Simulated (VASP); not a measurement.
## Ta3AsAu2O13: single point with PBE

The system is Ta3AsAu2O13.

```
Ta As Au O
1.0
     5.24237    3.02668    4.14273
    -5.24237    3.02668    4.14273
     0.00000   -6.05337    4.14273
Ta As Au O
3 1 2 13
Direct
  0.23108 0.57229 0.23108
  0.23108 0.23108 0.57229
  0.57229 0.23108 0.23108
  0.55878 0.55878 0.55878
  0.96559 0.96559 0.96559
  0.75105 0.75105 0.75105
  0.40884 0.66762 0.40884
  0.40884 0.40884 0.66762
  0.66762 0.40884 0.40884
  0.49726 0.01313 0.36024
  0.36024 0.49726 0.01313
  0.01313 0.36024 0.49726
  0.36024 0.01313 0.49726
  0.01313 0.49726 0.36024
  0.49726 0.36024 0.01313
  0.10963 0.74806 0.10963
  0.10963 0.10963 0.74806
  0.74806 0.10963 0.10963
  0.30840 0.30840 0.30840
```

```json
{
  "Program": "VASP 6.6.1",
  "Task": "single point",
  "Functional": "PBE",
  "Potentials or basis": "VASP PAW PBE potentials, release 64 (Ta_sv_GW, As_d, Au_sv_GW, O)",
  "Cutoff": "700 eV",
  "k mesh": "4 × 4 × 4",
  "Occupations": "fermi-dirac, width 0.05 eV",
  "Spin": "no spin polarisation",
  "Dipole correction": "no",
  "Further INCAR settings": "LREAL = Auto; ALGO = Normal; EDIFF = 1e-06; NBANDS = 100"
}
```

```json
{"Pressure": "0.0 GPa", "Largest force": "0.144 eV/Å", "Band gap on the k mesh": "1.07 eV (least direct gap 1.11 eV)"}
```

Forces in eV/Å, atoms in the order of the input:
```
Ta   0.058 -0.034  0.004
Ta   0.000  0.067  0.004
Ta  -0.058 -0.034  0.004
As   0.000  0.000 -0.039
Au   0.000  0.000  0.023
Au   0.000  0.000  0.008
O    0.081 -0.047  0.054
O    0.000  0.094  0.054
O   -0.081 -0.047  0.054
O    0.100  0.103 -0.014
O   -0.139  0.036 -0.014
O    0.039 -0.138 -0.014
O   -0.039 -0.138 -0.014
O   -0.100  0.103 -0.014
O    0.139  0.036 -0.014
O   -0.119  0.069 -0.025
O    0.000 -0.137 -0.025
O    0.119  0.069 -0.025
O    0.000  0.000 -0.005
```

Stress tensor (GPa, compression positive):
```
 0.10  0.00  0.00
 0.00  0.10  0.00
 0.00  0.00 -0.11
```

Levels at points of the mesh, in eV from the valence-band top:
| k point | band 82 | band 83 | band 84 | band 85 | band 86 | band 87 | band 88 | band 89 |
| --- | --- | --- | --- | --- | --- | --- | --- | --- |
| (0.00, 0.00, 0.00) | -0.64 | -0.15 | -0.15 | -0.06 | 1.10 | 2.97 | 2.97 | 3.14 |
| (0.50, 0.00, 0.00) | -0.54 | -0.36 | -0.35 | -0.01 | 1.21 | 2.86 | 2.93 | 3.15 |
| (0.50, 0.50, 0.00) | -0.55 | -0.35 | -0.34 | 0.00 | 1.17 | 2.86 | 2.95 | 3.14 |
| (0.50, 0.50, 0.50) | -0.65 | -0.15 | -0.15 | -0.03 | 1.07 | 2.97 | 2.97 | 3.10 |

Wall time 17 min on 1 thread of Intel(R) Xeon(R) Platinum 8488C (Sapphire Rapids), on a shared host, peak memory 0.89 GiB.

Caveat: spin-orbit coupling is left out, which moves the levels of the heavy elements. A k mesh can miss the band edges.
